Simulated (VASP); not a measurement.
# IrRu2: relaxation of cell and atoms with PBE

Crystal: IrRu2.

```xyz
3
Lattice="0.0000 2.8376 2.8376 2.8376 0.0000 2.8376 2.8376 2.8376 0.0000" Properties=species:S:1:pos:R:3 pbc="T T T"
Ru    1.4188    1.4188    1.4188
Ru    4.2563    4.2563    4.2563
Ir    2.8376    2.8376    2.8376
```

The cell was generated, and may not be a known phase.

```
Program                : VASP 6.6.1
Task                   : relaxation of cell and atoms
Functional             : PBE
Potentials or basis    : VASP PAW PBE potentials, release 64 (Ru_pv, Ir)
Cutoff                 : 500 eV
k mesh                 : 6 × 6 × 6
Occupations            : gaussian, width 0.1 eV
Spin                   : no spin polarisation
Dipole correction      : no
Further INCAR settings : ALGO = Normal; EDIFF = 1e-07; IBRION = 2; EDIFFG = -0.04; NSW = 90; ISIF = 3
```

| Property | Result |
| --- | --- |
| Relaxed volume | 16.87 Å³/atom |
| Relaxed cell | a = 4.152 Å, b = 4.152 Å, c = 4.152 Å, α = 60.00°, β = 60.00°, γ = 60.00° |
| Space group after relaxing (to 0.1 Å) | Fm-3m (No. 225) |
| Pressure after relaxing | 0.0 GPa |
| Band gap on the k mesh | zero (an odd number of electrons rules out a gap without spin polarisation) |

Final structure:
```
Ru Ir
1.0
     0.00000    2.93566    2.93566
     2.93566    0.00000    2.93566
     2.93566    2.93566    0.00000
Ru Ir
2 1
Direct
  0.25000 0.25000 0.25000
  0.75000 0.75000 0.75000
  0.50000 0.50000 0.50000
```

Levels at points of the mesh, in eV from the Fermi level:
```csv
k point,band 14,band 15,band 16,band 17,band 18,band 19,band 20,band 21,band 22
"(0.00, 0.00, 0.00)",-3.54,-3.54,0.09,0.09,0.67,0.67,0.67,1.06,1.06
"(0.50, 0.00, 0.00)",-2.44,-2.44,-1.57,-1.57,-0.84,0.06,0.06,1.00,1.00
"(0.50, 0.50, 0.00)",-2.83,-1.56,-1.56,-0.19,-0.14,0.97,1.31,1.39,1.39
```

It took 2.1 min on 1 thread of Intel Xeon 8481C (shared host), peak memory 0.18 GiB.

Caveat: spin-orbit coupling is left out, which moves the levels of the heavy elements.
